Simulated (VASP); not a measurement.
# LaBi (Fm-3m) in VASP: a series of runs

Runs on LaBi. Level: LDA. Tasks: single point, relaxation of cell and atoms.

Program: VASP 6.6.1. These are calculated values, not measurements. Logs are shortened: lines on timing, memory, paths and dates and some standing lists are left out, and cuts for length are marked.

## Step 1: The cell of the first run

The structure is cubic, space group Fm-3m (No. 225). Conventional cell: a = 6.433 Å, b = 6.433 Å, c = 6.433 Å, α = 90.00°, β = 90.00°, γ = 90.00°. Within 4.2 Å of La (site symmetry m-3m) lie 6 Bi at 3.22 Å. Bi (site symmetry m-3m) has 6 La at 3.22 Å within 4.2 Å.

## Step 2: Single point, LDA

INCAR

```
  ALGO = Normal
  EDIFF = 1E-6
  ENCUT = 500
  GGA = CA
  GGA_COMPAT = F
  ISIF = 2
  ISMEAR = 1
  LASPH = T
  LCHARG = T
  LELF = T
  LMAXMIX = 6
  LREAL = F
  LVHAR = T
  LWAVE = F
  NBANDS = 20
  NELM = 200
  PREC = Accurate
  SIGMA = 0.05
```

KPOINTS

```
k-points
0
Gamma
  7 7 7
```

POSCAR

```
LaBi
1.0
    0.0000000000      3.2166338633      3.2166338633
    3.2166338633      0.0000000000      3.2166338633
    3.2166338633      3.2166338633      0.0000000000
La Bi
1 1
Direct
    0.0000000000      0.0000000000      0.0000000000
    0.5000000000      0.5000000000      0.5000000000
```

Potentials or basis: VASP PAW LDA potentials, release 64 (La, Bi_d).

On the command line:

```
$ cat potpaw_LDA.64/La/POTCAR potpaw_LDA.64/Bi_d/POTCAR > POTCAR
$ mpirun -np 1 vasp_std > vasp.out
```

OUTCAR:

```text
EDIFF = 1E-6
   ENCUT = 500
   GGA = CA
   ISIF = 2
   ISMEAR = 1
   LASPH = T
   LREAL = F
   NELM = 200
   PREC = Accurate

 ion  position               nearest neighbor table
   1  0.000  0.000  0.000-   2 3.22   2 3.22   2 3.22   2 3.22   2 3.22   2 3.22
   2  0.500  0.500  0.500-   1 3.22   1 3.22   1 3.22   1 3.22   1 3.22   1 3.22

  LATTYP: Found a face centered cubic cell.
 ALAT       =     6.4332677266

  Lattice vectors:

 A1 = (   0.0000000000,   3.2166338633,   3.2166338633)
 A2 = (   3.2166338633,   0.0000000000,   3.2166338633)
 A3 = (   3.2166338633,   3.2166338633,   0.0000000000)

Analysis of symmetry for initial positions (statically):
=====================================================================
 Subroutine PRICEL returns:
 Original cell was already a primitive cell.

 Routine SETGRP: Setting up the symmetry group for a
 face centered cubic supercell.

 Subroutine GETGRP returns: Found 48 space group operations
 (whereof 48 operations were pure point group operations)
 out of a pool of 48 trial point group operations.

The static configuration has the point symmetry O_h .

Analysis of symmetry for dynamics (positions and initial velocities):
=====================================================================
 Subroutine PRICEL returns:
 Original cell was already a primitive cell.

 Routine SETGRP: Setting up the symmetry group for a
 face centered cubic supercell.

 Subroutine GETGRP returns: Found 48 space group operations
 (whereof 48 operations were pure point group operations)
 out of a pool of 48 trial point group operations.

The dynamic configuration has the point symmetry O_h .

 Subroutine INISYM returns: Found 48 space group operations
 (whereof 48 operations are pure point group operations),
 and found     1 'primitive' translations

----------------------------------------------------------------------------------------

                                     Primitive cell

  volume of cell :      66.5633

  direct lattice vectors                    reciprocal lattice vectors
     0.000000000  3.216633863  3.216633863    -0.155442000  0.155442000  0.155442000
     3.216633863  0.000000000  3.216633863     0.155442000 -0.155442000  0.155442000
     3.216633863  3.216633863  0.000000000     0.155442000  0.155442000 -0.155442000

  length of vectors
     4.549007235  4.549007235  4.549007235     0.269233441  0.269233441  0.269233441

  position of ions in fractional coordinates (direct lattice)
     0.000000000  0.000000000  0.000000000
     0.500000000  0.500000000  0.500000000

  ion indices of the primitive-cell ions
   primitive index   ion index
                 1           1
                 2           2

----------------------------------------------------------------------------------------

 KPOINTS: k-points

Automatic generation of k-mesh.
 Grid dimensions read from file:
 generate k-points for:    7    7    7

 Generating k-lattice:

  Cartesian coordinates                     Fractional coordinates (reciprocal lattice)
    -0.022206000  0.022206000  0.022206000     0.142857143  0.000000000  0.000000000
     0.022206000 -0.022206000  0.022206000     0.000000000  0.142857143  0.000000000
     0.022206000  0.022206000 -0.022206000     0.000000000  0.000000000  0.142857143

  Length of vectors
     0.038461920  0.038461920  0.038461920

  Shift w.r.t. Gamma in fractional coordinates (k-lattice)
     0.000000000  0.000000000  0.000000000

 Subroutine IBZKPT returns following result:
 ===========================================

 Found     20 irreducible k-points:

 Following reciprocal coordinates:
            Coordinates               Weight
  0.000000  0.000000  0.000000      1.000000
  0.142857  0.000000  0.000000      8.000000
  0.285714  0.000000  0.000000      8.000000
  0.428571  0.000000  0.000000      8.000000
  0.142857  0.142857  0.000000      6.000000
  0.285714  0.142857  0.000000     24.000000
[... 12 lines left out ...]
 -0.428571  0.428571  0.142857     24.000000
 -0.285714  0.428571  0.142857     24.000000
   k-points           NKPTS =     20   k-points in BZ     NKDIM =     20   number of bands    NBANDS=     20
   number of dos      NEDOS =    301   number of ions     NIONS =      2
   total plane-waves  NPLWV =  46656
   dimension x,y,z NGX =    36 NGY =   36 NGZ =   36
   dimension x,y,z NGXF=    72 NGYF=   72 NGZF=   72
   ions per type =               1   1
   NGX,Y,Z   is equivalent  to a cutoff of  13.16, 13.16, 13.16 a.u.
   NGXF,Y,Z  is equivalent  to a cutoff of  26.31, 26.31, 26.31 a.u.
 SYSTEM =  unknown system
   PREC   = accura    normal or accurate (medium, high low for compatibility)
   ISTART =      0    job   : 0-new  1-cont  2-samecut
   ICHARG =      2    charge: 1-file 2-atom 10-const
   ISPIN  =      1    spin polarized calculation?
   LNONCOLLINEAR =      F non collinear calculations
   LSORBIT =      F    spin-orbit coupling
   LASPH  =      T    aspherical Exc in radial PAW
   ENCUT  =  500.0 eV  36.75 Ry    6.06 a.u.   8.29  8.29  8.29*2*pi/ulx,y,z
   NELM   =    200;   NELMIN=  2; NELMDL= -5     # of ELM steps
   EDIFF  = 0.1E-05   stopping-criterion for ELM
   LREAL  =      F    real-space projection
   EDIFFG = 0.1E-04   stopping-criterion for IOM
   NSW    =      0    number of steps for IOM
   IBRION =     -1    ionic relax: 0-MD 1-quasi-New 2-CG
   NFREE  =      0    steps in history (QN), initial steepest desc. (CG)
   ISIF   =      2    stress and relaxation
   ISYM   =      2    0-nonsym 1-usesym 2-fastsym
   POTIM  = 0.5000    time-step for ionic-motion
   TEBEG  =    0.0;   TEEND  =   0.0 temperature during run
   PSTRESS=    0.0 pullay stress
   NELECT =      26.0000    total number of electrons
   NUPDOWN=      -1.0000    fix difference up-down
   EMIN   =  10.00;   EMAX   =-10.00  energy-range for DOS
   EFERMI =   0.00;   METHOD = LEGACY
   ISMEAR =     1;   SIGMA  =   0.05  broadening in eV -4-tet -1-fermi 0-gaus
   EFERMI_NEDOS =   21; number of points for ismear=-14 and -15
   IALGO  =     38    algorithm
   IMIX   =      4    mixing-type and parameters
     AMIX     =   0.40;   BMIX     =  1.00
     AMIX_MAG =   1.60;   BMIX_MAG =  1.00
  volume/ion in A,a.u.               =      33.28       224.60
  Fermi-wavevector in a.u.,A,eV,Ry     =   1.196707  2.261447 19.484991  1.432106
  Thomas-Fermi vector in A             =   2.332640
   LORBIT       =      0    0 simple, 1 ext, 2 COOP (PROOUT), +10 PAW based schemes
   GGA     = CA    functional components
   LHFCALC =     F    Hartree Fock is set to
   AEXX    =    0.0000 exact exchange contribution
   IVDW    =     0    specifies the selected vdW correction
   LEPSILON=     F    determine dielectric tensor
   LRPA    =     F    only Hartree local field effects (RPA)
 non-spin polarized calculation
 Methfessel and Paxton  Order N= 1 SIGMA  =   0.05
  energy-cutoff  :      500.00
  volume of cell :       66.56
 maximum number of plane-waves:      1716
 NGX is ok and might be reduce to    36

 number of electron      26.0000003 magnetization

 Free energy of the ion-electron system (eV)
  ---------------------------------------------------
  ext. energy  EPLUGINS =         0.00000000
  ---------------------------------------------------
  free energy    TOTEN  =       -12.27868528 eV

  energy without entropy =      -12.27832557  energy(sigma->0) =      -12.27856537

 E-fermi :   7.2349     XC(G=0): -10.0838

 val. band max:        7.2192948667   @ k =   0.1429   0.1429   0.0000
 cond. band min:       7.4048076924   @ k =   0.2857   0.2857   0.0000
 fundamental gap:      0.1855128258
 Fermi energy:         7.2348644249

 k-point     1 :       0.0000    0.0000    0.0000
  band No.  band energies     occupation
      1     -25.0578      2.00000
      2     -14.3674      2.00000
      3     -14.3674      2.00000
      4     -14.3038      2.00000
      5     -14.3038      2.00000
      6     -14.3038      2.00000
[... 12 lines left out ...]
     19       9.5566      0.00000
     20       9.5572      0.00000

 k-point     2 :       0.1429    0.0000    0.0000
  band No.  band energies     occupation
      1     -25.0533      2.00000
      2     -14.3721      2.00000
      3     -14.3721      2.00000
      4     -14.3038      2.00000
      5     -14.3024      2.00000
      6     -14.3024      2.00000
[... 12 lines left out ...]
     19       9.4669      0.00000
     20       9.5601      0.00000

 k-point     3 :       0.2857    0.0000    0.0000
  band No.  band energies     occupation
      1     -25.0432      2.00000
      2     -14.3829      2.00000
      3     -14.3829      2.00000
      4     -14.3038      2.00000
      5     -14.2988      2.00000
      6     -14.2988      2.00000
[... 12 lines left out ...]
     19       9.4798      0.00000
     20       9.5655      0.00000

 k-point     4 :       0.4286    0.0000    0.0000
  band No.  band energies     occupation
      1     -25.0350      2.00000
      2     -14.3918      2.00000
      3     -14.3918      2.00000
      4     -14.3040      2.00000
      5     -14.2957      2.00000
      6     -14.2957      2.00000
[... 12 lines left out ...]
     19       9.5260      0.00000
     20       9.5701      0.00000

 k-point     5 :       0.1429    0.1429    0.0000
  band No.  band energies     occupation
      1     -25.0520      2.00000
      2     -14.3779      2.00000
      3     -14.3661      2.00000
      4     -14.3048      2.00000
      5     -14.3014      2.00000
      6     -14.3014      2.00000
[... 12 lines left out ...]
     19       9.4594      0.00000
     20       9.6109      0.00000
[... 261 lines left out ...]
      6     -14.2951      2.00000
[... 12 lines left out ...]
     19       9.4952      0.00000
     20       9.5880      0.00000

 k-point    18 :      -0.4286    0.2857    0.1429
  band No.  band energies     occupation
      1     -25.0322      2.00000
      2     -14.3852      2.00000
      3     -14.3681      2.00000
      4     -14.3017      2.00000
      5     -14.2970      2.00000
      6     -14.2922      2.00000
[... 12 lines left out ...]
     19       9.5168      0.00000
     20       9.5526      0.00000

 k-point    19 :      -0.4286    0.4286    0.1429
  band No.  band energies     occupation
      1     -25.0312      2.00000
      2     -14.3732      2.00000
      3     -14.3551      2.00000
      4     -14.3055      2.00000
      5     -14.2933      2.00000
      6     -14.2894      2.00000
[... 12 lines left out ...]
     19       9.5151      0.00000
     20       9.6172      0.00000

 k-point    20 :      -0.2857    0.4286    0.1429
  band No.  band energies     occupation
      1     -25.0302      2.00000
      2     -14.3808      2.00000
      3     -14.3548      2.00000
      4     -14.3014      2.00000
      5     -14.2973      2.00000
      6     -14.2894      2.00000
[... 12 lines left out ...]
     19       9.5173      0.00000
     20       9.5537      0.00000

------------------------ aborting loop because EDIFF is reached ----------------------------------------

  FORCE on cell =-STRESS in cart. coord.  units (eV):
  Direction    XX          YY          ZZ          XY          YZ          ZX
  --------------------------------------------------------------------------------------
  -------------------------------------------------------------------------------------
  Total        0.8246108      0.8246108      0.8246108     -0.0000000     -0.0000000      0.0000000
  in kB       19.8483652     19.8483652     19.8483652     -0.0000000     -0.0000000      0.0000000
  external PRESSURE =      19.8483652 kB  Pullay stress =       0.0000000 kB

 VOLUME and BASIS-vectors are now :
 -----------------------------------------------------------------------------
  energy-cutoff  :      500.00
  volume of cell :       66.56
      direct lattice vectors                 reciprocal lattice vectors
     0.000000000  3.216633863  3.216633863    -0.155442000  0.155442000  0.155442000
     3.216633863  0.000000000  3.216633863     0.155442000 -0.155442000  0.155442000
     3.216633863  3.216633863  0.000000000     0.155442000  0.155442000 -0.155442000

 POSITION                                       TOTAL-FORCE (eV/Angst)
 -----------------------------------------------------------------------------------
      0.00000      0.00000      0.00000         0.000000     -0.000000      0.000000
      3.21663      3.21663      3.21663        -0.000000      0.000000     -0.000000
 -----------------------------------------------------------------------------------
    total drift:                                0.000000      0.000000      0.000000

  FREE ENERGIE OF THE ION-ELECTRON SYSTEM (eV)
  ---------------------------------------------------
  free  energy   TOTEN  =       -12.2786852776 eV

  energy  without entropy=      -12.2783255654  energy(sigma->0) =      -12.27856537
```

Run time: 45 s. Hardware: 1 thread of Intel Xeon 8259CL, shared host; peak memory 0.19 GiB.

Results:

| Item | Value |
| --- | --- |
| Free energy | -12.2787 eV |
| Pressure | 2.0 GPa |
| Band gap on the k mesh | zero (bands 13 and 14 overlap by 0.51 eV) |

Levels at points of the mesh, in eV from the Fermi level:
| k point | band 10 | band 11 | band 12 | band 13 | band 14 | band 15 | band 16 | band 17 |
| --- | --- | --- | --- | --- | --- | --- | --- | --- |
| (0.00, 0.00, 0.00) | -10.55 | 0.37 | 0.37 | 0.37 | 1.32 | 1.32 | 1.32 | 1.89 |

Caveat: spin-orbit coupling is left out, which moves the levels of the heavy elements.

(Continued in part 2 of 2.)

The gap in the log of VASP goes by the Fermi energy; the results here count the filled bands.